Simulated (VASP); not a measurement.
As2Se:

```
As Se
1.0
    -2.65747    2.65747    2.52218
     2.65747   -2.65747    2.52218
     2.65747    2.65747   -2.52218
As Se
2 1
Direct
  0.75000 0.25000 0.50000
  0.25000 0.75000 0.50000
  0.00000 0.00000 0.00000
```

* Program: VASP 6.6.1
* Task: relaxation of cell and atoms
* Functional: PBE
* Potentials or basis: VASP PAW PBE potentials, release 64 (As, Se)
* Cutoff: 500 eV
* k mesh: 12 × 12 × 12
* Occupations: gaussian, width 0.1 eV
* Spin: no spin polarisation

At the start: pressure 0.8 GPa; volume 23.75 Å³/atom.

Task: How do energy, volume and symmetry change on relaxing?

Result: Over 5 steps the energy falls by 5.1 meV/atom and the volume is 23.80 Å³/atom (+0.2 %); space group I4/mmm (No. 139, to 0.1 Å) before and after.

The path:
```
step  energy change (eV)  largest force (eV/Å)  pressure (GPa)  volume (Å³)
   1              0.0000                0.0000            0.82        71.25
   2             -0.0123                0.0000           -0.66        72.50
   3             -0.0124                0.0000           -0.56        72.40
   4             -0.0150                0.0000           -0.17        71.72
   5             -0.0153                0.0000            0.02        71.41
```

Final structure:
```
As Se
1.0
    -2.63118    2.63118    2.57872
     2.63118   -2.63118    2.57872
     2.63118    2.63118   -2.57872
As Se
2 1
Cartesian
  0.0000 2.6312 1.2894
  2.6312 0.0000 1.2894
  0.0000 0.0000 0.0000
```

Time and hardware: the PBE cell relaxation behind this (3 atoms in its input) took 9.7 min (wall time) on one MPI rank of Intel Xeon 8259CL. The command was `mpirun -np 1 vasp_std > vasp.out`. The host was shared, so the time is rough.
